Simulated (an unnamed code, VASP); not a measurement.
**Two plane-wave programs on LiBPt**

```
Li B Pt
1.0
     3.09606    0.00000    0.00000
     0.00000    3.09606    0.00000
     0.00000    0.00000    3.26540
Li B Pt
1 1 1
Cartesian
  0.0000 0.0000 0.0000
  1.5480 1.5480 1.6327
  1.5480 1.5480 0.0000
```

Change from the starting cell: species swapped into the MgNiH type (P4/mmm, No. 123).

Alike in both runs: task relaxation of cell and atoms; functional PBE; k mesh 6 × 6 × 6; occupations gaussian, width 0.1 eV; no spin polarisation.

|  | VASP | unnamed code |
| --- | --- | --- |
| version | VASP 6.6.1 | unnamed code |
| potentials or method | VASP PAW PBE potentials, release 64 (Li_sv, B, Pt_sv_GW), cutoff 880 eV | scalar-relativistic, plane waves, PAW |
| valence electrons in the cell | 24 | 24 |

|  | VASP | unnamed code | unnamed code less VASP |
| --- | --- | --- | --- |
| gap on the k mesh at the Fermi level, each at its own relaxed structure (eV) | none | none | - |
| relaxed volume (Å³/atom) | 16.92 | 17.01 | +0.088 |
| relaxed length of the cell vector where the two differ most in proportion (Å) | 3.558 | 3.566 | +0.0074 |

A gap of «none» marks a metal or a gap that the smearing closes.

Spin-orbit coupling is off throughout. Noted on VASP's run: the volume moved by over 15 %.

Run times:

- unnamed code: 14 s of wall time on 1 thread of an Intel Xeon 6975P-C (Granite Rapids), started by `dft run input.yaml --threads 1 --pin off --max-ram 2560MiB --backend cpu --events-out ev --progress --plain --runs-dir out`.

Each time is that of a single run on a host shared with other jobs, which can slow it. The unnamed code's time covers its whole relaxation, of 11 steps. The unnamed code was a development build. These times show the scale of the cost.
